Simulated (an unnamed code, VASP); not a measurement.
# One calculation of CaS, two programs

```xyz
2
Lattice="0.0000 2.8346 2.8346 2.8346 0.0000 2.8346 2.8346 2.8346 0.0000" Properties=species:S:1:pos:R:3 pbc="T T T"
Ca    0.0000    0.0000    0.0000
S     2.8346    2.8346    2.8346
```

Alike in both runs: task single point; functional r2SCAN; k mesh 8 × 8 × 8; no spin polarisation.

|  | VASP | unnamed code |
| --- | --- | --- |
| version | VASP 6.6.1 | unnamed code |
| potentials or method | VASP PAW PBE potentials, release 64 (Ca_sv, S), cutoff 550 eV | PAW plane waves |
| occupations | fermi-dirac, width 0.1 eV | fermi-dirac |
| valence electrons in the cell | 16 | 16 |

```tsv
	VASP	unnamed code	unnamed code less VASP
pressure (GPa)	1.2	0.9	-0.32
```

VASP's potentials were made for PBE, not for r2SCAN.
